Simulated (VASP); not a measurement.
# Zr (Pm-3m) in VASP: single point with PBEsol

Aim: the single point of Zr with PBEsol.

Program: VASP 6.6.1. These are calculated values, not measurements. Logs are shortened: lines on timing, memory, paths and dates and some standing lists are left out, and cuts for length are marked.

## (1) The cell of the first run

Symmetry: Pm-3m, No. 221, cubic system. The conventional cell has a = 2.864 Å, b = 2.864 Å, c = 2.864 Å, α = 90.00°, β = 90.00°, γ = 90.00°. Within 3.8 Å of Zr (site symmetry m-3m) lie 6 Zr at 2.86 Å.

This isn't the form of Zr at room conditions, which is hcp.

## (2) Single point, PBEsol

INCAR reads:

```
SYSTEM = Zr
PREC     = Accurate       ! precision mode
ENCUT    = 500            ! plane-wave cutoff, eV
EDIFF    = 1E-6           ! SCF threshold, eV
ISMEAR   = -1             ! smearing method
SIGMA    = 0.1            ! smearing width, eV
LREAL    = .False.        ! projectors in reciprocal space
LASPH    = .True.         ! aspherical terms in the spheres
NELM     = 120            ! most SCF steps
ALGO     = Normal         ! electronic algorithm
ISIF     = 2              ! what is computed and relaxed
LWAVE    = .False.        ! write WAVECAR
LCHARG   = .False.        ! write CHGCAR
GGA      = PS             ! functional
NBANDS   = 12             ! bands
GGA_COMPAT= .False.
```

KPOINTS reads:

```
Automatic mesh
0
Gamma
  11 11 11
  0 0 0
```

POSCAR reads:

```
Zr
1.0
    2.8642827878      0.0000000000      0.0000000000
    0.0000000000      2.8642827878      0.0000000000
    0.0000000000      0.0000000000      2.8642827878
Zr
1
Direct
    0.0000000000      0.0000000000      0.0000000000
```

Potentials or basis: VASP PAW PBE potentials, release 64 (Zr_sv).

The run is started by

```
$ cat potpaw_PBE.64/Zr_sv/POTCAR > POTCAR
$ mpirun -np 1 vasp_std > vasp.out
```

OUTCAR:

```text
SYSTEM = Zr
   PREC = Accurate
   ENCUT = 500
   EDIFF = 1E-6
   ISMEAR = -1
   LREAL = .False.
   LASPH = .True.
   NELM = 120
   ISIF = 2
   GGA = PS

 ion  position               nearest neighbor table
   1  0.000  0.000  0.000-

  LATTYP: Found a simple cubic cell.
 ALAT       =     2.8642827878

  Lattice vectors:

 A1 = (   2.8642827878,   0.0000000000,   0.0000000000)
 A2 = (   0.0000000000,   2.8642827878,   0.0000000000)
 A3 = (   0.0000000000,   0.0000000000,   2.8642827878)

Analysis of symmetry for initial positions (statically):
=====================================================================
 Subroutine PRICEL returns:
 Original cell was already a primitive cell.

 Routine SETGRP: Setting up the symmetry group for a
 simple cubic supercell.

 Subroutine GETGRP returns: Found 48 space group operations
 (whereof 48 operations were pure point group operations)
 out of a pool of 48 trial point group operations.

The static configuration has the point symmetry O_h .

Analysis of symmetry for dynamics (positions and initial velocities):
=====================================================================
 Subroutine PRICEL returns:
 Original cell was already a primitive cell.

 Routine SETGRP: Setting up the symmetry group for a
 simple cubic supercell.

 Subroutine GETGRP returns: Found 48 space group operations
 (whereof 48 operations were pure point group operations)
 out of a pool of 48 trial point group operations.

The dynamic configuration has the point symmetry O_h .

 Subroutine INISYM returns: Found 48 space group operations
 (whereof 48 operations are pure point group operations),
 and found     1 'primitive' translations

----------------------------------------------------------------------------------------

                                     Primitive cell

  volume of cell :      23.4989

  direct lattice vectors                    reciprocal lattice vectors
     2.864282788  0.000000000  0.000000000     0.349127539  0.000000000  0.000000000
     0.000000000  2.864282788  0.000000000     0.000000000  0.349127539  0.000000000
     0.000000000  0.000000000  2.864282788     0.000000000  0.000000000  0.349127539

  length of vectors
     2.864282788  2.864282788  2.864282788     0.349127539  0.349127539  0.349127539

  position of ions in fractional coordinates (direct lattice)
     0.000000000  0.000000000  0.000000000

  ion indices of the primitive-cell ions
   primitive index   ion index
                 1           1

----------------------------------------------------------------------------------------

 KPOINTS: Automatic mesh

Automatic generation of k-mesh.
 Grid dimensions read from file:
 generate k-points for:   11   11   11

 Generating k-lattice:

  Cartesian coordinates                     Fractional coordinates (reciprocal lattice)
     0.031738867  0.000000000  0.000000000     0.090909091  0.000000000  0.000000000
     0.000000000  0.031738867  0.000000000     0.000000000  0.090909091  0.000000000
     0.000000000  0.000000000  0.031738867     0.000000000  0.000000000  0.090909091

  Length of vectors
     0.031738867  0.031738867  0.031738867

  Shift w.r.t. Gamma in fractional coordinates (k-lattice)
     0.000000000  0.000000000  0.000000000

 Subroutine IBZKPT returns following result:
 ===========================================

 Found     56 irreducible k-points:

 Following reciprocal coordinates:
            Coordinates               Weight
  0.000000  0.000000  0.000000      1.000000
  0.090909  0.000000  0.000000      6.000000
  0.181818  0.000000  0.000000      6.000000
  0.272727  0.000000  0.000000      6.000000
  0.363636  0.000000  0.000000      6.000000
  0.454545  0.000000  0.000000      6.000000
[... 16 lines left out ...]
  0.181818  0.090909  0.090909     24.000000
  0.272727  0.090909  0.090909     24.000000
 [... further k-points ...]
   k-points           NKPTS =     56   k-points in BZ     NKDIM =     56   number of bands    NBANDS=     12
   number of dos      NEDOS =    301   number of ions     NIONS =      1
   total plane-waves  NPLWV =  13824
   dimension x,y,z NGX =    24 NGY =   24 NGZ =   24
   dimension x,y,z NGXF=    48 NGYF=   48 NGZF=   48
   ions per type =               1
   NGX,Y,Z   is equivalent  to a cutoff of  13.93, 13.93, 13.93 a.u.
   NGXF,Y,Z  is equivalent  to a cutoff of  27.86, 27.86, 27.86 a.u.
 SYSTEM =  Zr
   PREC   = accura    normal or accurate (medium, high low for compatibility)
   ISTART =      0    job   : 0-new  1-cont  2-samecut
   ICHARG =      2    charge: 1-file 2-atom 10-const
   ISPIN  =      1    spin polarized calculation?
   LNONCOLLINEAR =      F non collinear calculations
   LSORBIT =      F    spin-orbit coupling
   LASPH  =      T    aspherical Exc in radial PAW
   ENCUT  =  500.0 eV  36.75 Ry    6.06 a.u.   5.22  5.22  5.22*2*pi/ulx,y,z
   NELM   =    120;   NELMIN=  2; NELMDL= -5     # of ELM steps
   EDIFF  = 0.1E-05   stopping-criterion for ELM
   LREAL  =      F    real-space projection
   EDIFFG = 0.1E-04   stopping-criterion for IOM
   NSW    =      0    number of steps for IOM
   IBRION =     -1    ionic relax: 0-MD 1-quasi-New 2-CG
   NFREE  =      0    steps in history (QN), initial steepest desc. (CG)
   ISIF   =      2    stress and relaxation
   ISYM   =      2    0-nonsym 1-usesym 2-fastsym
   POTIM  = 0.5000    time-step for ionic-motion
   TEBEG  =    0.0;   TEEND  =   0.0 temperature during run
   PSTRESS=    0.0 pullay stress
   NELECT =      12.0000    total number of electrons
   NUPDOWN=      -1.0000    fix difference up-down
   EMIN   =  10.00;   EMAX   =-10.00  energy-range for DOS
   EFERMI =   0.00;   METHOD = LEGACY
   ISMEAR =    -1;   SIGMA  =   0.10  broadening in eV -4-tet -1-fermi 0-gaus
   EFERMI_NEDOS =   21; number of points for ismear=-14 and -15
   IALGO  =     38    algorithm
   IMIX   =      4    mixing-type and parameters
     AMIX     =   0.40;   BMIX     =  1.00
     AMIX_MAG =   1.60;   BMIX_MAG =  1.00
  volume/ion in A,a.u.               =      23.50       158.58
  Fermi-wavevector in a.u.,A,eV,Ry     =   1.308537  2.472776 23.296837  1.712269
  Thomas-Fermi vector in A             =   2.439197
   LORBIT       =      0    0 simple, 1 ext, 2 COOP (PROOUT), +10 PAW based schemes
   GGA     = PS    functional components
   LHFCALC =     F    Hartree Fock is set to
   AEXX    =    0.0000 exact exchange contribution
   IVDW    =     0    specifies the selected vdW correction
   LEPSILON=     F    determine dielectric tensor
   LRPA    =     F    only Hartree local field effects (RPA)
 non-spin polarized calculation
  energy-cutoff  :      500.00
  volume of cell :       23.50
 maximum number of plane-waves:       619
 NGX is ok and might be reduce to    24

 number of electron      11.9999999 magnetization

 Free energy of the ion-electron system (eV)
  ---------------------------------------------------
  ext. energy  EPLUGINS =         0.00000000
  ---------------------------------------------------
  free energy    TOTEN  =        -8.23368034 eV

  energy without entropy =       -8.18199079  energy(sigma->0) =       -8.20783556

 E-fermi :   8.4276     XC(G=0): -11.0632

 val. band max:        8.3873808317   @ k =   0.2727   0.0000   0.0000
 cond. band min:       8.4277884833   @ k =   0.4545   0.3636   0.2727
 fundamental gap:      0.0404076516
 Fermi energy:         8.4275775117

 k-point     1 :       0.0000    0.0000    0.0000
  band No.  band energies     occupation
      1     -40.0813      2.00000
      2     -17.4350      2.00000
      3     -17.4350      2.00000
      4     -17.4350      2.00000
      5       3.2901      2.00000
      6       6.6137      2.00000
      7       6.6137      2.00000
      8      14.3055      0.00000
      9      14.3055      0.00000
     10      14.3055      0.00000
     11      21.6046      0.00000
     12      21.6046      0.00000

 k-point     2 :       0.0909    0.0000    0.0000
  band No.  band energies     occupation
      1     -40.0679      2.00000
      2     -17.5554      2.00000
      3     -17.4247      2.00000
      4     -17.4247      2.00000
      5       3.5076      2.00000
      6       6.6760      2.00000
      7       6.8516      2.00000
      8      13.9138      0.00000
      9      13.9138      0.00000
     10      14.3318      0.00000
     11      20.6485      0.00000
     12      22.0989      0.00000

 k-point     3 :       0.1818    0.0000    0.0000
  band No.  band energies     occupation
      1     -40.0317      2.00000
      2     -17.8688      2.00000
      3     -17.3973      2.00000
      4     -17.3973      2.00000
      5       4.0814      2.00000
      6       6.8494      2.00000
      7       7.5207      1.99977
      8      13.0458      0.00000
      9      13.0458      0.00000
     10      14.4034      0.00000
     11      18.9776      0.00000
     12      23.2430      0.00000
[... 286 lines left out ...]
 k-point    23 :       0.1818    0.0909    0.0909
  band No.  band energies     occupation
      1     -40.0051      2.00000
      2     -17.8451      2.00000
      3     -17.5107      2.00000
      4     -17.4983      2.00000
      5       4.5033      2.00000
      6       7.2329      1.99999
      7       7.7210      1.99829
      8      12.5889      0.00000
      9      12.6834      0.00000
     10      13.6658      0.00000
     11      19.8847      0.00000
     12      22.3680      0.00000

 k-point    24 :       0.2727    0.0909    0.0909
  band No.  band energies     occupation
      1     -39.9574      2.00000
      2     -18.2325      2.00000
      3     -17.4724      2.00000
      4     -17.4605      2.00000
      5       5.2488      2.00000
      6       7.4775      1.99985
      7       8.4889      0.70265
      8      11.7117      0.00000
      9      11.9322      0.00000
     10      13.7874      0.00000
     11      18.4896      0.00000
     12      22.9591      0.00000

 [... further k-points ...]

------------------------ aborting loop because EDIFF is reached ----------------------------------------

  FORCE on cell =-STRESS in cart. coord.  units (eV):
  Direction    XX          YY          ZZ          XY          YZ          ZX
  --------------------------------------------------------------------------------------
  -------------------------------------------------------------------------------------
  Total        0.0175993      0.0175993      0.0175993      0.0000000      0.0000000     -0.0000000
  in kB        1.1999370      1.1999370      1.1999370      0.0000000      0.0000000     -0.0000000
  external PRESSURE =       1.1999370 kB  Pullay stress =       0.0000000 kB

 VOLUME and BASIS-vectors are now :
 -----------------------------------------------------------------------------
  energy-cutoff  :      500.00
  volume of cell :       23.50
      direct lattice vectors                 reciprocal lattice vectors
     2.864282788  0.000000000  0.000000000     0.349127539  0.000000000  0.000000000
     0.000000000  2.864282788  0.000000000     0.000000000  0.349127539  0.000000000
     0.000000000  0.000000000  2.864282788     0.000000000  0.000000000  0.349127539

 POSITION                                       TOTAL-FORCE (eV/Angst)
 -----------------------------------------------------------------------------------
      0.00000      0.00000      0.00000         0.000000      0.000000      0.000000
 -----------------------------------------------------------------------------------
    total drift:                                0.000000      0.000000      0.000000

  FREE ENERGIE OF THE ION-ELECTRON SYSTEM (eV)
  ---------------------------------------------------
  free  energy   TOTEN  =        -8.2336803366 eV

  energy  without entropy=       -8.1819907874  energy(sigma->0) =       -8.20783556
```

Run time: 9.6 s. Hardware: 1 thread of Intel Xeon 8481C, shared host; peak memory 0.15 GiB.

Results:

```yaml
Free_energy: -8.2337 eV
Pressure: 0.1 GPa
Band_gap_on_the_k_mesh: zero (bands 6 and 7 overlap by 2.55 eV)
```

Caveat: the PAW data sets were made with another functional, which shifts forces and pressure a little.

The gap in the log of VASP goes by the Fermi energy; the results here count the filled bands.